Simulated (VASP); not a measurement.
# SnO2 (fluorite type) (Fm-3m) in VASP: notebook

Runs on SnO2 (fluorite type). Level: PBE. Tasks: single point.

All numbers are computed with VASP 6.6.1; they aren't measurements. Logs are shortened: lines on timing, memory, paths and dates and some standing lists are left out, and cuts for length are marked.

### Step 1. The cell of the first run

Symmetry: Fm-3m, No. 225, cubic system. The conventional cell has a = 5.143 Å, b = 5.143 Å, c = 5.143 Å, α = 90.00°, β = 90.00°, γ = 90.00°. Within 2.9 Å of Sn (site symmetry m-3m) lie 8 O at 2.23 Å. Within 2.9 Å of O (site symmetry -43m) lie 4 Sn at 2.23 Å and 6 O at 2.57 Å.

### Step 2. Single point, PBE

INCAR reads:

```
SYSTEM = SnO2
PREC = Accurate ; ENCUT = 520
EDIFF = 1E-6 ; ISMEAR = -1
SIGMA = 0.05 ; LREAL = .False.
LASPH = .True. ; NELM = 100
ALGO = Normal ; ISIF = 2
LWAVE = .False. ; LCHARG = .False.
GGA = PE ; NBANDS = 20
```

KPOINTS reads:

```
Automatic mesh
0
Gamma
  11 11 11
  0 0 0
```

POSCAR reads:

```
SnO2
1.0
    0.0000000000      2.5717083117      2.5717083117
    2.5717083117      0.0000000000      2.5717083117
    2.5717083117      2.5717083117      0.0000000000
Sn O
1 2
Direct
    0.0000000000      0.0000000000      0.0000000000
    0.2500000000      0.2500000000      0.2500000000
    0.7500000000      0.7500000000      0.7500000000
```

Potentials or basis: VASP PAW PBE potentials, release 64 (Sn_d, O).

On the command line:

```sh
> cat potpaw_PBE.64/Sn_d/POTCAR potpaw_PBE.64/O/POTCAR > POTCAR
> mpirun -np 1 vasp_std > vasp.out
```

OUTCAR:

```text
SYSTEM = SnO2
   PREC = Accurate
   ENCUT = 520
   EDIFF = 1E-6
   ISMEAR = -1
   LREAL = .False.
   LASPH = .True.
   NELM = 100
   ISIF = 2
   GGA = PE

 ion  position               nearest neighbor table
   1  0.000  0.000  0.000-   3 2.23   3 2.23   3 2.23   2 2.23   3 2.23   2 2.23   2 2.23   2 2.23

   2  0.250  0.250  0.250-   1 2.23   1 2.23   1 2.23   1 2.23
   3  0.750  0.750  0.750-   1 2.23   1 2.23   1 2.23   1 2.23

  LATTYP: Found a face centered cubic cell.
 ALAT       =     5.1434166234

  Lattice vectors:

 A1 = (   0.0000000000,   2.5717083117,   2.5717083117)
 A2 = (   2.5717083117,   0.0000000000,   2.5717083117)
 A3 = (   2.5717083117,   2.5717083117,   0.0000000000)

Analysis of symmetry for initial positions (statically):
=====================================================================
 Subroutine PRICEL returns:
 Original cell was already a primitive cell.

 Routine SETGRP: Setting up the symmetry group for a
 face centered cubic supercell.

 Subroutine GETGRP returns: Found 48 space group operations
 (whereof 48 operations were pure point group operations)
 out of a pool of 48 trial point group operations.

The static configuration has the point symmetry O_h .

Analysis of symmetry for dynamics (positions and initial velocities):
=====================================================================
 Subroutine PRICEL returns:
 Original cell was already a primitive cell.

 Routine SETGRP: Setting up the symmetry group for a
 face centered cubic supercell.

 Subroutine GETGRP returns: Found 48 space group operations
 (whereof 48 operations were pure point group operations)
 out of a pool of 48 trial point group operations.

The dynamic configuration has the point symmetry O_h .

 Subroutine INISYM returns: Found 48 space group operations
 (whereof 48 operations are pure point group operations),
 and found     1 'primitive' translations

----------------------------------------------------------------------------------------

                                     Primitive cell

  volume of cell :      34.0169

  direct lattice vectors                    reciprocal lattice vectors
     0.000000000  2.571708312  2.571708312    -0.194423294  0.194423294  0.194423294
     2.571708312  0.000000000  2.571708312     0.194423294 -0.194423294  0.194423294
     2.571708312  2.571708312  0.000000000     0.194423294  0.194423294 -0.194423294

  length of vectors
[... 76 lines left out ...]
   ISTART =      0    job   : 0-new  1-cont  2-samecut
   ICHARG =      2    charge: 1-file 2-atom 10-const
   ISPIN  =      1    spin polarized calculation?
   LNONCOLLINEAR =      F non collinear calculations
   LSORBIT =      F    spin-orbit coupling
   LASPH  =      T    aspherical Exc in radial PAW
   ENCUT  =  520.0 eV  38.22 Ry    6.18 a.u.   6.76  6.76  6.76*2*pi/ulx,y,z
   NELM   =    100;   NELMIN=  2; NELMDL= -5     # of ELM steps
   EDIFF  = 0.1E-05   stopping-criterion for ELM
   LREAL  =      F    real-space projection
   EDIFFG = 0.1E-04   stopping-criterion for IOM
   NSW    =      0    number of steps for IOM
   IBRION =     -1    ionic relax: 0-MD 1-quasi-New 2-CG
   NFREE  =      0    steps in history (QN), initial steepest desc. (CG)
   ISIF   =      2    stress and relaxation
   ISYM   =      2    0-nonsym 1-usesym 2-fastsym
   POTIM  = 0.5000    time-step for ionic-motion
   TEBEG  =    0.0;   TEEND  =   0.0 temperature during run
   PSTRESS=    0.0 pullay stress
   NELECT =      26.0000    total number of electrons
   NUPDOWN=      -1.0000    fix difference up-down
   EMIN   =  10.00;   EMAX   =-10.00  energy-range for DOS
   EFERMI =   0.00;   METHOD = LEGACY
   ISMEAR =    -1;   SIGMA  =   0.05  broadening in eV -4-tet -1-fermi 0-gaus
   EFERMI_NEDOS =   21; number of points for ismear=-14 and -15
   IALGO  =     38    algorithm
   IMIX   =      4    mixing-type and parameters
     AMIX     =   0.40;   BMIX     =  1.00
     AMIX_MAG =   1.60;   BMIX_MAG =  1.00
  volume/ion in A,a.u.               =      11.34        76.52
  Fermi-wavevector in a.u.,A,eV,Ry     =   1.496813  2.828567 30.483165  2.240449
  Thomas-Fermi vector in A             =   2.608781
   LORBIT       =      0    0 simple, 1 ext, 2 COOP (PROOUT), +10 PAW based schemes
   GGA     = PE    functional components
   LHFCALC =     F    Hartree Fock is set to
   AEXX    =    0.0000 exact exchange contribution
   IVDW    =     0    specifies the selected vdW correction
   LEPSILON=     F    determine dielectric tensor
   LRPA    =     F    only Hartree local field effects (RPA)
 non-spin polarized calculation
  energy-cutoff  :      520.00
  volume of cell :       34.02
 maximum number of plane-waves:       941
   NGX = 13   NGY = 13   NGZ = 13

 number of electron      25.9999990 magnetization

 Free energy of the ion-electron system (eV)
  ---------------------------------------------------
  ext. energy  EPLUGINS =         0.00000000
  ---------------------------------------------------
  free energy    TOTEN  =       -17.91707564 eV

  energy without entropy =      -17.91661497  energy(sigma->0) =      -17.91684530

 E-fermi :   7.5552     XC(G=0): -11.6782

 val. band max:        7.3329212714   @ k =  -0.2727   0.4545   0.1818
 cond. band min:       8.1677455356   @ k =   0.0909   0.0000   0.0000
 fundamental gap:      0.8348242642
 Fermi energy:         7.5551588209

 k-point     1 :       0.0000    0.0000    0.0000
  band No.  band energies     occupation
      1     -13.1763      2.00000
      2     -13.1763      2.00000
      3     -13.1763      2.00000
      4     -13.0508      2.00000
      5     -13.0508      2.00000
      6     -11.9338      2.00000
[... 541 lines left out ...]
     19      22.4329      0.00000
     20      25.0233      0.00000

 [... further k-points ...]
[... 5 lines left out ...]
  --------------------------------------------------------------------------------------
  -------------------------------------------------------------------------------------
  Total        0.1223279      0.1223279      0.1223279      0.0000000      0.0000000      0.0000000
  in kB        5.7615717      5.7615717      5.7615717      0.0000000      0.0000000      0.0000000
  external PRESSURE =       5.7615717 kB  Pullay stress =       0.0000000 kB

 VOLUME and BASIS-vectors are now :
 -----------------------------------------------------------------------------
  energy-cutoff  :      520.00
  volume of cell :       34.02
      direct lattice vectors                 reciprocal lattice vectors
     0.000000000  2.571708312  2.571708312    -0.194423294  0.194423294  0.194423294
     2.571708312  0.000000000  2.571708312     0.194423294 -0.194423294  0.194423294
     2.571708312  2.571708312  0.000000000     0.194423294  0.194423294 -0.194423294

 POSITION                                       TOTAL-FORCE (eV/Angst)
 -----------------------------------------------------------------------------------
      0.00000      0.00000      0.00000        -0.000000     -0.000000     -0.000000
      1.28585      1.28585      1.28585        -0.000000      0.000000      0.000000
      3.85756      3.85756      3.85756         0.000000      0.000000     -0.000000
 -----------------------------------------------------------------------------------
    total drift:                               -0.000000     -0.000000      0.000000

  FREE ENERGIE OF THE ION-ELECTRON SYSTEM (eV)
  ---------------------------------------------------
  free  energy   TOTEN  =       -17.9170756382 eV

  energy  without entropy=      -17.9166149717  energy(sigma->0) =      -17.91684530
```

OSZICAR:

```text
N       E                     dE             d eps       ncg     rms          rms(c)
DAV:   1     0.242515020826E+03    0.24252E+03   -0.13629E+04  2444   0.202E+03
DAV:   2     0.541586012031E+01   -0.23710E+03   -0.22490E+03  2392   0.502E+02
DAV:   3    -0.203537829493E+02   -0.25770E+02   -0.25478E+02  2568   0.137E+02
DAV:   4    -0.210335928988E+02   -0.67981E+00   -0.67918E+00  2516   0.231E+01
DAV:   5    -0.210484375464E+02   -0.14845E-01   -0.14844E-01  2784   0.358E+00    0.107E+01
DAV:   6    -0.179112277639E+02    0.31372E+01   -0.11311E+01  3416   0.572E+01    0.382E+00
DAV:   7    -0.179316091497E+02   -0.20381E-01   -0.67474E-01  2396   0.596E+00    0.193E+00
DAV:   8    -0.179188510416E+02    0.12758E-01   -0.77572E-02  2520   0.259E+00    0.378E-01
DAV:   9    -0.179164949589E+02    0.23561E-02   -0.12766E-02  3428   0.153E+00    0.841E-02
DAV:  10    -0.179170689361E+02   -0.57398E-03   -0.14885E-03  2456   0.439E-01    0.227E-02
DAV:  11    -0.179170746413E+02   -0.57052E-05   -0.67466E-05  3044   0.139E-01    0.164E-02
DAV:  12    -0.179170758038E+02   -0.11624E-05   -0.99024E-06  2644   0.277E-02    0.699E-03
DAV:  13    -0.179170756382E+02    0.16554E-06   -0.25388E-06  2224   0.107E-02
   1 F= -.17917076E+02 E0= -.17916845E+02  d E =-.460667E-03
```

It took 29 s on 1 thread of Intel Xeon 6975P-C, shared host; peak memory 0.18 GiB.

Results:

| Property | Result |
| --- | --- |
| Free energy | -17.9171 eV |
| Pressure | 0.6 GPa |
| Band gap on the k mesh | zero (band 13 reaches 7.33 eV, above the bottom of band 14 at 7.23 eV) |

Levels at points of the mesh, in eV from the Fermi level:
```csv
k point,band 9,band 10,band 11,band 12,band 13,band 14,band 15,band 16,band 17,band 18
"(0.00, 0.00, 0.00)",-2.96,-2.96,-1.48,-1.48,-1.48,-0.32,6.82,6.82,6.82,13.06
```

Caveat: spin-orbit coupling is left out, which moves the levels of the heavy elements.

### Step 3. Single point, PBE

INCAR reads:

```
  PREC = Accurate
  ENCUT = 520
  EDIFF = 1E-6
  ISMEAR = -1
  SIGMA = 0.05
  LREAL = False
  LASPH = True
  NELM = 80
  ALGO = Normal
  ISIF = 2
  LWAVE = False
  LCHARG = False
  GGA = PE
  NBANDS = 20
```

KPOINTS reads:

```
Automatic mesh
0
Gamma
  11 11 11
```

POSCAR is that of step 2.

Potentials or basis: VASP PAW PBE potentials, release 64 (Sn_d, O).

On the command line:

```sh
> cat potpaw_PBE.64/Sn_d/POTCAR potpaw_PBE.64/O/POTCAR > POTCAR
> mpirun -np 1 vasp_std > vasp.out
```

Run time: 27 s. Hardware: 1 thread of Intel Xeon 6975P-C, shared host; peak memory 0.18 GiB.

Results (log left out):

* Free energy: -17.9171 eV
* Pressure: 0.6 GPa
* Band gap on the k mesh: zero (band 13 reaches 7.33 eV, above the bottom of band 14 at 7.23 eV)

Levels at points of the mesh, in eV from the Fermi level:
```tsv
k point	band 9	band 10	band 11	band 12	band 13	band 14	band 15	band 16	band 17	band 18
(0.00, 0.00, 0.00)	-2.96	-2.96	-1.48	-1.48	-1.48	-0.32	6.82	6.82	6.82	13.06
```

Caveat: spin-orbit coupling is left out, which moves the levels of the heavy elements.
